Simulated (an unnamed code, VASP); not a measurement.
**SnSe in VASP and in the unnamed code**

```xyz
4
Lattice="4.5239 0.0000 0.0000 0.0000 4.5239 0.0000 0.0000 0.0000 9.8621" Properties=species:S:1:pos:R:3 pbc="T T T"
Sn    2.2619    0.0000    3.6710
Sn    0.0000    2.2619    6.1912
Se    2.2619    0.0000    6.0755
Se    0.0000    2.2619    3.7867
```

Alike in both runs: task single point; functional r2SCAN; k mesh 8 × 8 × 4; occupations gaussian, width 0.05 eV; no spin polarisation.

```csv
,VASP,unnamed code
version,VASP 6.6.1,unnamed code
potentials or method,"VASP PAW PBE potentials, release 64 (Sn_d, Se)","scalar-relativistic, plane waves, PAW"
plane-wave cutoff (eV),520,500
valence electrons in the cell,40,60
```

```tsv
	VASP	unnamed code	unnamed code less VASP
gap on the k mesh at the Fermi level (eV)	1.68	1.69	+0.008
least direct gap on the mesh (eV)	1.68	1.69	+0.008
rms of the force components (eV/Å)	1.381	1.368	-0.0129
```

VASP's potentials were made for PBE, not for r2SCAN. Atom by atom the forces differ by 0.013 eV/Å (rms over components). With one functional, cell and mesh, what is left measures potentials, basis and numerics. VASP's potentials hold 40 valence electrons a cell and the unnamed code's 60, so a difference there can come from the potentials and not from the codes. The unnamed code's warnings: xc potential rough in thin density.

Run times:

- unnamed code: 22 s of wall time on 1 thread of an Intel Xeon 6975P-C (Granite Rapids), started by `dft run input.yaml --threads 1 --pin off --max-ram 2560MiB --backend cpu --events-out ev --progress --plain --runs-dir out`.

Each time is that of a single run on a host shared with other jobs, which can slow it. A run may also have computed things that aren't shown. The unnamed code was a development build. These times show the scale of the cost.
